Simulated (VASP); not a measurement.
Write the native input for VASP 6.6.1 that does the following.

```
Task                   : single point
Functional             : PBEsol
Potentials or basis    : VASP PAW PBE potentials, release 64 (Pb_d, O)
Cutoff                 : 520 eV
k mesh                 : 12 × 12 × 12
Occupations            : gaussian, width 0.1 eV
Spin                   : no spin polarisation
Dipole correction      : no
Further INCAR settings : ALGO = Normal; EDIFF = 1e-06; NBANDS = 20
```

The structure of PbO2 lies in POSCAR:

```
PbO2
1.0
    0.0000000000      2.7019920000      2.7019920000
    2.7019920000      0.0000000000      2.7019920000
    2.7019920000      2.7019920000      0.0000000000
Pb O
1 2
Direct
    0.0000000000      0.0000000000      0.0000000000
    0.2500000000      0.2500000000      0.2500000000
    0.7416728103      0.7583271897      0.7583271897
```

This cell differs from its parent crystal: one atom moved.

One way to write it, as run:

INCAR

```
  ALGO = Normal
  EDIFF = 1E-6
  ENCUT = 520
  GGA = PS
  ISIF = 2
  ISMEAR = 0
  LASPH = True
  LCHARG = False
  LREAL = False
  LWAVE = False
  NBANDS = 20
  NELM = 80
  PREC = Accurate
  SIGMA = 0.1
```

KPOINTS

```
k-points
0
Gamma
  12 12 12
```

Potentials or basis: VASP PAW PBE potentials, release 64 (Pb_d, O).

Command:

```sh
$ cat potpaw_PBE.64/Pb_d/POTCAR potpaw_PBE.64/O/POTCAR > POTCAR
$ mpirun -np 1 vasp_std > vasp.out
```

It gave:

```json
{
 "Pressure": "-5.6 GPa",
 "Largest force": "0.283 eV/Å",
 "Band gap on the k mesh": "zero (bands 13 and 14 overlap by 1.16 eV)"
}
```

Caveat: the cell differs from its parent crystal (one atom moved); the cell stands under tension; the PAW data sets were made with another functional, which shifts forces and pressure a little; spin-orbit coupling is left out, which moves the levels of the heavy elements.

Run time: 81 s on 1 thread of Intel(R) Xeon(R) 6975P-C (Granite Rapids), with other jobs on the host, peak memory 0.31 GiB.
